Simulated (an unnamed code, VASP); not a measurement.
## One calculation of PbSe, two programs

```xyz
4
Lattice="2.1549 -6.1339 0.0000 2.1549 6.1339 0.0000 0.0000 0.0000 4.4505" Properties=species:S:1:pos:R:3 pbc="T T T"
Pb    2.1549   -1.6164    3.3379
Pb    2.1549    1.6164    1.1126
Se    2.1549   -4.4323    3.3379
Se    2.1549    4.4323    1.1126
```

Alike in both runs: task single point; functional LDA; k mesh 6 × 6 × 6; no spin polarisation.

|  | VASP | unnamed code |
| --- | --- | --- |
| version | VASP 6.6.1 | unnamed code |
| potentials or method | VASP PAW LDA potentials, release 64 (Pb_d, Se), cutoff 520 eV | plane waves, PAW |
| occupations | fermi-dirac, width 0.1 eV | fermi-dirac |
| valence electrons in the cell | 40 | 60 |

|  | VASP | unnamed code | unnamed code less VASP |
| --- | --- | --- | --- |
| pressure (GPa) | -3.2 | -3.3 | -0.09 |
| traceless stress, the component that is largest in VASP (GPa) | 0.36 | 0.35 | -0.014 |

LDA's correlation is that of Perdew and Zunger in VASP and of Perdew and Wang (1992) in the unnamed code. VASP's potentials hold 40 valence electrons a cell and the unnamed code's 60, so a difference there can come from the potentials and not from the codes.

Spin-orbit coupling is off throughout.
